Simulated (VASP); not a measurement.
Input of a VASP 6.6.1 run:

INCAR

```
SYSTEM = Ca
PREC = Accurate
ENCUT = 500
EDIFF = 1E-7
ISMEAR = -1
SIGMA = 0.05
LREAL = .FALSE.
LASPH = .TRUE.
NELM = 120
ALGO = Normal
ISIF = 3
LWAVE = .FALSE.
LCHARG = .FALSE.
GGA = PS
IBRION = 2
NSW = 60
EDIFFG = -0.01
GGA_COMPAT = .FALSE.
NELMIN = 4
```

The input KPOINTS:

```
Automatic mesh
0
G
  15 15 15
  0 0 0
```

Contents of POSCAR:

```
Ca
1.0
   -2.2400000000      2.2400000000      2.2400000000
    2.2400000000     -2.2400000000      2.2400000000
    2.2400000000      2.2400000000     -2.2400000000
Ca
1
Direct
    0.0000000000      0.0000000000      0.0000000000
```

Potentials or basis: VASP PAW PBE potentials, release 64 (Ca_sv).

Launch:

```sh
$ cat potpaw_PBE.64/Ca_sv/POTCAR > POTCAR
$ mpirun -np 1 vasp_std > vasp.out
```

Problem. Predict the relaxed cell.

Solution. a = 3.744 Å, b = 3.744 Å, c = 3.744 Å, α = 109.47°, β = 109.47°, γ = 109.47°.

Problem. What does it give for the relaxed volume?

Solution. 40.41 Å³/atom.

Problem. What does it give for the band gap on the k mesh?

Solution. Zero (bands 5 and 6 overlap by 0.30 eV).

Final structure:
```
Ca
1.0
    -2.16175    2.16175    2.16175
     2.16175   -2.16175    2.16175
     2.16175    2.16175   -2.16175
Ca
1
Direct
  0.00000 0.00000 0.00000
```

Caveat: the PAW data sets were made with another functional, which shifts forces and pressure a little.

Timing: the PBEsol cell relaxation behind this took 1.7 min of wall time on one MPI rank of Intel Xeon Platinum 8259CL (Skylake/Cascade Lake). The host was shared, so the time is rough.
